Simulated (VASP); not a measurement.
# WS2 in VASP: settings compared, part 2 of 2

VASP 6.6.1.

## Step 4: Relaxation of cell and atoms, RPBE+D3(BJ)

INCAR reads:

```
SYSTEM = WS2
ALGO     = Normal         ! electronic algorithm
EDIFF    = 1E-6           ! SCF threshold, eV
EDIFFG   = -0.01          ! ionic threshold
ENCUT    = 600            ! plane-wave cutoff, eV
GGA      = RP             ! functional
IBRION   = 2              ! ionic algorithm
ISIF     = 3              ! what is computed and relaxed
ISMEAR   = -1             ! smearing method
IVDW     = 12             ! dispersion correction
LASPH    = .TRUE.         ! aspherical terms in the spheres
LCHARG   = .FALSE.        ! write CHGCAR
LREAL    = .FALSE.        ! projectors in reciprocal space
LWAVE    = .FALSE.        ! write WAVECAR
NELM     = 60             ! most SCF steps
NSW      = 60             ! ionic steps
PREC     = Accurate       ! precision mode
SIGMA    = 0.05           ! smearing width, eV
```

KPOINTS reads:

```
k-points
0
G
  10 10 2
  0 0 0
```

POSCAR reads:

```
WS2
1.0
    3.1835163552      0.0000000000      0.0000000000
   -1.5917581776      2.7570060369      0.0000000000
    0.0000000000      0.0000000000     16.9505778900
W S
1 2
Direct
    0.0000000000      0.0000000000      0.0000000000
    0.3333333333      0.6666666667      0.0920005100
    0.3333333333      0.6666666667      0.9079994900
```

The run is started by

```
$ cat potpaw_PBE.64/W_sv/POTCAR potpaw_PBE.64/S/POTCAR > POTCAR
$ mpirun -np 1 vasp_std > vasp.out
```

It took 17 min on 1 thread of Intel Xeon 8259CL, shared host; peak memory 0.4 GiB.

The run converged. Its results:

- Free energy: -28.5263 eV
- Relaxed cell: a = 3.023 Å, b = 3.023 Å, c = 17.188 Å, α = 90.00°, β = 90.00°, γ = 120.00°
- Space group after relaxing (to 0.1 Å): P-6m2 (No. 187)
- Energy gained by relaxing: 94.6 meV/atom
- Ionic steps: 11
- Band gap on the k mesh: 2.11 eV (least direct gap 2.83 eV)
- Dispersion energy per atom: -2.143 eV

Forces on the atoms (eV/Å):
```
W    0.000  0.000  0.000
S    0.000  0.000  0.002
S    0.000  0.000 -0.002
```

Step by step:
| step | energy change (eV) | largest force (eV/Å) | pressure (GPa) | volume (Å³) |
| --- | --- | --- | --- | --- |
| 1 | 0.0000 | 0.4409 | -4.54 | 148.77 |
| 2 | 0.4824 | 4.0551 | 14.40 | 120.31 |
| 3 | -0.2174 | 0.8862 | 0.42 | 137.81 |
| 4 | -0.2179 | 0.9403 | 0.63 | 137.42 |
| 5 | -0.2626 | 0.4982 | -0.30 | 135.31 |
| 6 | -0.2837 | 0.0065 | -0.03 | 136.11 |
| 7 | -0.2837 | 0.0115 | -0.02 | 136.13 |
| 8 | -0.2837 | 0.0190 | 0.01 | 136.06 |
| 9 | -0.2837 | 0.0217 | 0.02 | 136.03 |
| 10 | -0.2837 | 0.0178 | 0.01 | 136.03 |
| 11 | -0.2837 | 0.0023 | 0.00 | 136.04 |

Final structure:
```xyz
3
Lattice="3.0231 0.0000 0.0000 -1.5115 2.6180 0.0000 0.0000 0.0000 17.1884" Properties=species:S:1:pos:R:3 pbc="T T T"
W     0.0000    0.0000    0.0000
S     0.0000    1.7454    1.5977
S     0.0000    1.7454   15.5906
```

Levels at points of the mesh, in eV from the valence-band top:
```
           k point  band 10  band 11  band 12  band 13  band 14  band 15  band 16  band 17
(0.00, 0.00, 0.00)    -2.50    -1.10    -1.10    -0.50     3.48     3.48     3.53     3.53
(0.50, 0.00, 0.00)    -3.23    -2.45    -0.94    -0.75     3.79     3.81     4.32     5.22
(0.00, 0.00, 0.50)    -2.50    -1.10    -1.10    -0.50     3.48     3.48     3.53     3.53
(0.50, 0.00, 0.50)    -3.23    -2.45    -0.94    -0.75     3.79     3.81     4.32     5.22
```

Caveat: the PAW data sets were made with another functional, which shifts forces and pressure a little; spin-orbit coupling is left out, which moves the levels of the heavy elements.

## Step 5: Single point, BLYP+D3(BJ)

This run uses another cell than the first one, of 18.94 Å³/atom.

INCAR reads:

```
PREC = Accurate
ENCUT = 520
EDIFF = 1E-7
ISMEAR = -1
SIGMA = 0.05
LREAL = F
LASPH = T
NELM = 80
ALGO = Normal
ISIF = 2
LWAVE = F
LCHARG = F
GGA = B5
ALDAX = 1.0
AGGAX = 1.0
AGGAC = 1.0
ALDAC = 0.0
IVDW = 12
VDW_S6 = 1.0
VDW_S8 = 2.6996
VDW_A1 = 0.4298
VDW_A2 = 4.2359
NBANDS = 20
```

KPOINTS reads:

```
regular mesh
0
Gamma
  10 10 2
```

POSCAR reads:

```
WS2
1.0
    3.1803053708      0.0000000000      0.0000000000
   -1.5901526854      2.7542252429      0.0000000000
    0.0000000000      0.0000000000      6.4873998057
W S
1 2
Direct
    0.0000000000      0.0000000000      0.0000000000
    0.3333333333      0.6666666667      0.2437550476
    0.3333333333      0.6666666667      0.7562449524
```

The run is started by

```
$ cat potpaw_PBE.64/W_sv/POTCAR potpaw_PBE.64/S/POTCAR > POTCAR
$ mpirun -np 1 vasp_std > vasp.out
```

Wall time 63 s (1 thread of Intel Xeon 8259CL, shared host); peak memory 0.19 GiB.

Results (log left out):

```
Free energy                : -23.4621 eV
Pressure                   : 0.3 GPa
Largest force              : 0.038 eV/Å
Band gap on the k mesh     : 1.17 eV (least direct gap 2.17 eV)
Dispersion energy per atom : -0.890 eV
```

Forces in eV/Å, atoms in the order of the input:
```
W    0.000  0.000  0.000
S    0.000  0.000  0.038
S    0.000  0.000 -0.038
```

Levels at points of the mesh, in eV from the valence-band top:
```
           k point  band 10  band 11  band 12  band 13  band 14  band 15  band 16  band 17
(0.00, 0.00, 0.00)    -2.12    -2.12    -1.67    -1.12     2.33     2.33     2.38     2.38
(0.50, 0.00, 0.00)    -3.87    -2.14    -1.83    -1.65     2.25     2.53     3.92     4.12
(0.00, 0.00, 0.50)    -3.31    -2.16    -2.16     0.00     2.27     2.27     2.48     2.48
(0.50, 0.00, 0.50)    -3.92    -3.32    -1.72    -1.11     2.27     2.80     3.11     3.91
```

Caveat: the k points lie up to 0.48 Å⁻¹ apart; the PAW data sets were made with another functional, which shifts forces and pressure a little; spin-orbit coupling is left out, which moves the levels of the heavy elements.

## Step 6: Single point, PBE+D3(BJ)

This run uses another cell than the first one.

INCAR reads:

```
PREC = Accurate
ENCUT = 520
EDIFF = 1E-6
ISMEAR = -1
SIGMA = 0.05
LREAL = False
LASPH = True
NELM = 100
ALGO = Normal
ISIF = 2
LWAVE = False
LCHARG = False
GGA = PE
IVDW = 12
NBANDS = 20
```

KPOINTS reads:

```
Automatic mesh
0
Gamma
  10 10 2
```

POSCAR reads:

```
WS2
1.0
    3.1597388188      0.0000000000      0.0000000000
   -1.5798694094      2.7364140864      0.0000000000
    0.0000000000      0.0000000000     16.9395784154
W S
1 2
Direct
    0.0000000000      0.0000000000      0.0000000000
    0.3333333333      0.6666666667      0.0930348268
    0.3333333333      0.6666666667      0.9069651732
```

Potentials or basis: VASP PAW PBE potentials, release 64 (W_sv, S).

The run is started by

```
$ cat potpaw_PBE.64/W_sv/POTCAR potpaw_PBE.64/S/POTCAR > POTCAR
$ mpirun -np 1 vasp_std > vasp.out
```

Run time: 2.6 min. Hardware: 1 thread of Intel Xeon 8259CL, shared host; peak memory 0.29 GiB.

It converged, with:

```yaml
Free_energy: -24.5989 eV
Largest_force: 0.003 eV/Å
Band_gap_on_the_k_mesh: 2.22 eV (least direct gap 2.26 eV)
Dispersion_energy_per_atom: -0.311 eV
```

Forces on the atoms (eV/Å):
```
W    0.000  0.000  0.000
S    0.000  0.000  0.003
S    0.000  0.000 -0.003
```

Levels at points of the mesh, in eV from the valence-band top:
| k point | band 10 | band 11 | band 12 | band 13 | band 14 | band 15 | band 16 | band 17 |
| --- | --- | --- | --- | --- | --- | --- | --- | --- |
| (0.00, 0.00, 0.00) | -2.06 | -1.43 | -1.43 | 0.00 | 3.08 | 3.08 | 3.21 | 3.21 |
| (0.50, 0.00, 0.00) | -3.26 | -2.08 | -1.08 | -0.82 | 3.09 | 3.51 | 4.20 | 4.89 |
| (0.00, 0.00, 0.50) | -2.06 | -1.43 | -1.43 | 0.00 | 3.08 | 3.08 | 3.21 | 3.21 |
| (0.50, 0.00, 0.50) | -3.26 | -2.08 | -1.08 | -0.82 | 3.09 | 3.51 | 4.20 | 4.89 |

Caveat: spin-orbit coupling is left out, which moves the levels of the heavy elements.

## Step 7: The runs side by side

| task | level | cell | k mesh | cutoff (eV) | smearing | grid for exact exchange (PRECFOCK) | share of exact exchange | gap on the mesh (eV) | largest force (eV/Å) |
| --- | --- | --- | --- | --- | --- | --- | --- | --- | --- |
| single point | PBEsol-based global hybrid with 25 % exact exchange | a = 3.184, b = 3.184, c = 16.951 Å, angles 90.0, 90.0, 120.0°, 3 atoms, atomic positions A | 5 × 5 × 1 | 520 | fermi-dirac 0.05 eV | Normal | 0.25 | 3.51 | 0.52 |
| single point | PBE | a = 3.184, b = 3.184, c = 16.951 Å, angles 90.0, 90.0, 120.0°, 3 atoms, atomic positions A | 10 × 10 × 2 | 520 | gaussian 0.026 eV | - | - | 2.00 | 0.26 |
| relaxation of cell and atoms | RPBE+D3(BJ) | relaxed from a = 3.184, b = 3.184, c = 16.951 Å, angles 90.0, 90.0, 120.0°, 3 atoms, atomic positions A | 10 × 10 × 2 | 600 | fermi-dirac 0.05 eV | - | - | 2.11 | - |
| single point | BLYP+D3(BJ) | a = 3.180, b = 3.180, c = 6.487 Å, angles 90.0, 90.0, 120.0°, 3 atoms, atomic positions B | 10 × 10 × 2 | 520 | fermi-dirac 0.05 eV | - | - | 1.17 | 0.04 |
| single point | PBE+D3(BJ) | a = 3.160, b = 3.160, c = 16.940 Å, angles 90.0, 90.0, 120.0°, 3 atoms, atomic positions C | 10 × 10 × 2 | 520 | fermi-dirac 0.05 eV | - | - | 2.22 | - |

Alike in all rows: potentials or basis VASP PAW PBE potentials, release 64 (W_sv, S); no spin polarisation.

Caveats: some runs use coarse meshes; spin-orbit coupling is left out, which moves the levels of the heavy elements; the PAW data sets were made with another functional, which shifts forces and pressure a little (at least some runs).

Total energies depend on the potentials used, so only differences within one code and one set of settings carry meaning.
